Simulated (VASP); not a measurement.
# Si13O24 (a cell with a defect) in VASP: notebook

The runs below take Si13O24 (a cell with a defect) through single point, with PBE.

Program: VASP 6.6.1. These are calculated values, not measurements. Logs are shortened: lines on timing, memory, paths and dates and some standing lists are left out, and cuts for length are marked.

## Step 1: The cell of the first run

The cell holds a defect, 37 atoms: a = 7.299 Å, b = 7.298 Å, c = 9.820 Å, α = 70.34°, β = 70.34°, γ = 71.27°.

## Step 2: Single point, PBE

INCAR

```
PREC = Accurate
ENCUT = 520
EDIFF = 1E-6
ISMEAR = -1
SIGMA = 0.05
LREAL = Auto
LASPH = True
NELM = 120
ALGO = Normal
ISIF = 2
LWAVE = False
LCHARG = False
GGA = PE
NBANDS = 122
GGA_COMPAT = False
```

KPOINTS

```
Automatic mesh
0
Gamma
  2 2 1
```

POSCAR

```
Si13O24
1.0
   -2.4550000000      4.2521850000      5.4000000000
    4.9100000000      0.0000000000      5.4000000000
    4.9100000000      8.5043690000      0.0000000000
Si O
13 24
Direct
    0.0965138867      0.5790144466      0.9509940242
    0.3718284086      0.9221543692      0.0348834603
   -0.0012883778      0.0043720815      0.2652474770
    0.1356025731      0.5642055751      0.4455399069
    0.3980472228      0.9479599995      0.5336489480
   -0.0042652257      0.0092970776      0.7613167454
    0.6002625833      0.0337296389      0.1942336283
    0.9186431855      0.4268619997      0.3082862733
    0.5204183665      0.5111586705      0.5374692500
    0.5970653807      0.0758888786      0.7046403495
    0.8865786083      0.4466102806      0.7753034635
    0.5086974097      0.4977488866     -0.0040203447
    0.6372096998      0.5596130780      0.1596836253
    0.3176405130      0.4577387462      0.9584181701
    0.1734127275      0.0667348651      0.1142486881
    0.9303671169      0.5403295498      0.1233920942
    0.5734741196      0.2530092137      0.0869905752
    0.9172728105      0.1920392266      0.3425831257
    0.5665955368      0.8826324262      0.1086563809
    0.3526665703      0.4716662075      0.4817302142
    0.1717980664      0.0548754521      0.6089744976
    0.9593045131      0.5295115980      0.5968600068
    0.5815029919      0.3132060822      0.6653364524
    0.9163308463      0.2044585981      0.8259088617
    0.5616223903      1.0156685357      0.5726402155
    0.8231588265      0.9566048772      0.2234635380
    0.7301862486      0.5491817144      0.4156120209
    0.4326271257      0.0150588003      0.3529730925
    0.1009152279      0.8056045870      0.3756067948
    0.4193524861      0.7085156620      0.6004345118
    0.1182475439      0.4480524561      0.3354434136
    0.8203828785      0.9576843437      0.7230229815
    0.6519755057      0.5545150498      0.8226777947
    0.4272093704      0.0215306296      0.8580646869
    0.0718665832      0.8193186020      0.8895505349
    0.3348368821      0.7013734883      0.0725156249
    0.0248204259      0.4943973519      0.8516220260
```

Potentials or basis: VASP PAW PBE potentials, release 64 (Si, O).

Run with:

```bash
$ cat potpaw_PBE.64/Si/POTCAR potpaw_PBE.64/O/POTCAR > POTCAR
$ mpirun -np 1 vasp_std > vasp.out
```

OUTCAR:

```text
PREC = Accurate
   ENCUT = 520
   EDIFF = 1E-6
   ISMEAR = -1
   LREAL = Auto
   LASPH = True
   NELM = 120
   ISIF = 2
   GGA = PE

 ion  position               nearest neighbor table
   1  0.097  0.579  0.951-  14 1.58  37 1.60  35 1.62  16 1.71  12 3.03   6 3.06
   2  0.372  0.922  0.035-  34 1.60  36 1.62  15 1.62  19 1.71  13 2.89   3 2.93  12 3.05   7 3.06
                            10 3.10
   3  0.999  0.004  0.265-  29 1.62  26 1.63  15 1.64  18 1.64   2 2.93   8 3.10   4 3.12   7 3.14

   4  0.136  0.564  0.446-  22 1.61  20 1.62  29 1.63  31 1.64   8 2.95   9 3.10  11 3.11   3 3.12

   5  0.398  0.948  0.534-  21 1.62  25 1.62  30 1.62  28 1.63   9 3.01   6 3.04  10 3.06   7 3.09

   6  0.996  0.009  0.761-  24 1.61  35 1.62  21 1.63  32 1.63  10 3.00   5 3.04   1 3.06  11 3.07

   7  0.600  0.034  0.194-  17 1.59  28 1.62  26 1.63  19 1.71   2 3.06   5 3.09   3 3.14
   8  0.919  0.427  0.308-  31 1.63  27 1.63  18 1.63  16 1.71  13 2.66   4 2.95   9 3.05   3 3.10

   9  0.520  0.511  0.537-  23 1.61  30 1.62  20 1.63  27 1.63  10 3.01   5 3.01   8 3.05   4 3.10

  10  0.597  0.076  0.705-  23 1.62  34 1.62  25 1.62  32 1.62   6 3.00   9 3.01   5 3.06   2 3.10

  11  0.887  0.447  0.775-  22 1.61  37 1.62  33 1.62  24 1.63  12 2.88   6 3.07   4 3.11
  12  0.509  0.498  0.996-  33 1.66  14 1.69  17 1.70  36 1.81  13 2.33  11 2.88   1 3.03   2 3.05

  13  0.637  0.560  0.160-  16 2.01  19 2.16  12 2.33  36 2.43   8 2.66   2 2.89
  14  0.318  0.458  0.958-   1 1.58  12 1.69
  15  0.173  0.067  0.114-   2 1.62   3 1.64
  16  0.930  0.540  0.123-   8 1.71   1 1.71  13 2.01
  17  0.573  0.253  0.087-   7 1.59  12 1.70
  18  0.917  0.192  0.343-   8 1.63   3 1.64
  19  0.567  0.883  0.109-   2 1.71   7 1.71  13 2.16
  20  0.353  0.472  0.482-   4 1.62   9 1.63
  21  0.172  0.055  0.609-   5 1.62   6 1.63
  22  0.959  0.530  0.597-  11 1.61   4 1.61
  23  0.582  0.313  0.665-   9 1.61  10 1.62
  24  0.916  0.204  0.826-   6 1.61  11 1.63
  25  0.562  0.016  0.573-  10 1.62   5 1.62
[... 8 lines left out ...]
  34  0.427  0.022  0.858-   2 1.60  10 1.62
  35  0.072  0.819  0.890-   6 1.62   1 1.62
  36  0.335  0.701  0.073-   2 1.62  12 1.81  13 2.43
  37  0.025  0.494  0.852-   1 1.60  11 1.62

  LATTYP: Found a base centered monoclinic cell.
 ALAT       =    11.8637305378
 B/A-ratio  =     0.7168377242
 C/A-ratio  =     0.8277328591
 COS(beta)  =    -0.4138664660

  Lattice vectors:

 A1 = (   2.4550000000,  -4.2521850000,  -5.4000000000)
 A2 = (  -4.9100000000,   0.0000000000,  -5.4000000000)
 A3 = (   4.9100000000,   8.5043690000,   0.0000000000)

Analysis of symmetry for initial positions (statically):
=====================================================================
 Subroutine PRICEL returns:
 Original cell was already a primitive cell.

 Routine SETGRP: Setting up the symmetry group for a
 base centered monoclinic supercell.

 Subroutine GETGRP returns: Found  1 space group operations
 (whereof  1 operations were pure point group operations)
 out of a pool of  4 trial point group operations.

The static configuration has the point symmetry C_1 .

Analysis of symmetry for dynamics (positions and initial velocities):
=====================================================================
 Subroutine PRICEL returns:
 Original cell was already a primitive cell.

 Routine SETGRP: Setting up the symmetry group for a
 base centered monoclinic supercell.

 Subroutine GETGRP returns: Found  1 space group operations
 (whereof  1 operations were pure point group operations)
 out of a pool of  4 trial point group operations.

The dynamic configuration has the point symmetry C_1 .

 Subroutine INISYM returns: Found  1 space group operations
 (whereof  1 operations are pure point group operations),
 and found     1 'primitive' translations

----------------------------------------------------------------------------------------

                                     Primitive cell

  volume of cell :     450.9697
[... 105 lines left out ...]

[... 34 lines left out ...]
   IBRION =     -1    ionic relax: 0-MD 1-quasi-New 2-CG
   NFREE  =      0    steps in history (QN), initial steepest desc. (CG)
   ISIF   =      2    stress and relaxation
   ISYM   =      2    0-nonsym 1-usesym 2-fastsym
   POTIM  = 0.5000    time-step for ionic-motion
   TEBEG  =    0.0;   TEEND  =   0.0 temperature during run
   PSTRESS=    0.0 pullay stress
   NELECT =     196.0000    total number of electrons
   NUPDOWN=      -1.0000    fix difference up-down
   EMIN   =  10.00;   EMAX   =-10.00  energy-range for DOS
   EFERMI =   0.00;   METHOD = LEGACY
   ISMEAR =    -1;   SIGMA  =   0.05  broadening in eV -4-tet -1-fermi 0-gaus
   EFERMI_NEDOS =   21; number of points for ismear=-14 and -15
   IALGO  =     38    algorithm
   IMIX   =      4    mixing-type and parameters
     AMIX     =   0.40;   BMIX     =  1.00
     AMIX_MAG =   1.60;   BMIX_MAG =  1.00
  volume/ion in A,a.u.               =      12.19        82.25
  Fermi-wavevector in a.u.,A,eV,Ry     =   1.240065  2.343383 20.922507  1.537761
  Thomas-Fermi vector in A             =   2.374521
   LORBIT       =      0    0 simple, 1 ext, 2 COOP (PROOUT), +10 PAW based schemes
   GGA     = PE    functional components
[... 5 lines left out ...]
 non-spin polarized calculation
  energy-cutoff  :      520.00
  volume of cell :      450.97
 maximum number of plane-waves:     12166
   NGX = 27   NGY = 27   NGZ = 37

 number of electron     196.0000008 magnetization

 Free energy of the ion-electron system (eV)
  ---------------------------------------------------
  ext. energy  EPLUGINS =         0.00000000
  ---------------------------------------------------
  free energy    TOTEN  =      -283.30135794 eV

  energy without entropy =     -283.30135789  energy(sigma->0) =     -283.30135792

 E-fermi :   6.2371     XC(G=0):  -9.5357

 val. band max:        5.3515691406   @ k =   0.0000   0.0000   0.0000
 cond. band min:       7.0896205310   @ k =  -0.0000   0.5000  -0.0000
 fundamental gap:      1.7380513904
 Fermi energy:         6.2371149803

 k-point     1 :       0.0000    0.0000    0.0000
  band No.  band energies     occupation
      1     -17.8166      2.00000
      2     -17.3486      2.00000
      3     -17.2965      2.00000
      4     -17.1147      2.00000
      5     -16.8466      2.00000
      6     -16.8309      2.00000
[... 441 lines left out ...]
    109      10.6354      0.00000
    110      10.7589      0.00000
 [bands above 110 left out]

------------------------ aborting loop because EDIFF is reached ----------------------------------------

  FORCE on cell =-STRESS in cart. coord.  units (eV):
  Direction    XX          YY          ZZ          XY          YZ          ZX
  --------------------------------------------------------------------------------------
  -------------------------------------------------------------------------------------
  Total       11.2647044     16.8498917      9.1336861      0.9063725     -1.8550827     -2.1567790
  in kB       40.0205475     59.8632569     32.4495971      3.2201044     -6.5906235     -7.6624716
  external PRESSURE =      44.1111338 kB  Pullay stress =       0.0000000 kB

 VOLUME and BASIS-vectors are now :
 -----------------------------------------------------------------------------
  energy-cutoff  :      520.00
  volume of cell :      450.97
      direct lattice vectors                 reciprocal lattice vectors
    -2.455000000  4.252185000  5.400000000    -0.101832991  0.058793308  0.092592590
     4.910000000  0.000000000  5.400000000     0.101832991 -0.058793308  0.092592595
     4.910000000  8.504369000  0.000000000     0.050916501  0.088189962 -0.046296300

 POSITION                                       TOTAL-FORCE (eV/Angst)
 -----------------------------------------------------------------------------------
      7.27540      8.49800      3.64785         0.019626      0.067720     -0.090231
      3.78622      1.87775      6.98751         0.090970     -0.194963     -0.078290
     -1.12801      6.50247      5.41665         0.098854      0.102716     -0.039114
      4.62495      4.36564      3.77896         0.159037      0.034618     -0.143643
      6.29749      6.23092      7.26844         0.021787     -0.070250      0.054793
      1.33919     10.70857      5.42717         0.004107     -0.048621      0.054209
[... 29 lines left out ...]
      2.97777      2.04049      5.59554        -0.000130     -0.060099     -0.026349
      6.54802      7.34805      2.80378        -0.001069     -0.025418     -0.036523
 -----------------------------------------------------------------------------------
    total drift:                               -0.013516      0.011211      0.002971

  FREE ENERGIE OF THE ION-ELECTRON SYSTEM (eV)
  ---------------------------------------------------
  free  energy   TOTEN  =      -283.3013579374 eV

  energy  without entropy=     -283.3013578940  energy(sigma->0) =     -283.30135792
```

It took 13 min on 1 thread of Oxide Virtual Turin-like, shared host; peak memory 0.52 GiB.

Results:

```
Free energy            : -283.3014 eV
Pressure               : 4.4 GPa
Largest force          : 0.410 eV/Å
Band gap on the k mesh : 1.74 eV
```

Forces on the atoms (eV/Å):
```
Si   0.020  0.068 -0.090
Si   0.091 -0.195 -0.078
Si   0.099  0.103 -0.039
Si   0.159  0.035 -0.144
Si   0.022 -0.070  0.055
Si   0.004 -0.049  0.054
Si  -0.083  0.159  0.048
Si   0.014 -0.378 -0.158
Si  -0.024 -0.085 -0.094
Si  -0.133 -0.037  0.005
Si   0.087 -0.042  0.089
Si   0.338  0.026  0.202
Si  -0.213  0.159 -0.128
O   -0.090  0.039  0.017
O    0.008  0.012  0.016
O   -0.026  0.030  0.133
O    0.026  0.020 -0.098
O   -0.095 -0.028  0.063
O   -0.114 -0.033  0.058
O   -0.106 -0.066  0.103
O   -0.003  0.002  0.010
O   -0.084  0.093  0.032
O    0.037 -0.021 -0.038
O   -0.011  0.040 -0.065
O   -0.007  0.014 -0.013
O   -0.035 -0.021 -0.013
O    0.052  0.345  0.138
O   -0.022  0.027 -0.067
O   -0.021 -0.062 -0.012
O    0.053 -0.043 -0.021
O   -0.034 -0.003  0.090
O    0.033  0.026  0.004
O   -0.029 -0.020 -0.063
O    0.006  0.048  0.074
O    0.083 -0.008 -0.007
O    0.000 -0.060 -0.026
O   -0.001 -0.025 -0.037
```

Levels at points of the mesh, in eV from the valence-band top:
```
           k point  band 95  band 96  band 97  band 98  band 99  band 100  band 101  band 102
(0.00, 0.00, 0.00)    -3.81    -3.54    -2.91     0.00     2.25      2.45      2.70      4.24
(0.50, 0.00, 0.00)    -3.69    -3.48    -2.79    -0.03     2.18      2.46      3.61      3.96
(0.00, 0.50, 0.00)    -3.70    -3.51    -2.63    -0.04     1.74      2.55      3.65      3.75
(0.50, 0.50, 0.00)    -3.68    -3.48    -2.52    -0.06     1.82      2.45      4.04      4.27
```

Caveat: the k points lie up to 0.70 Å⁻¹ apart.

(Part 1 of 2 ends here.)
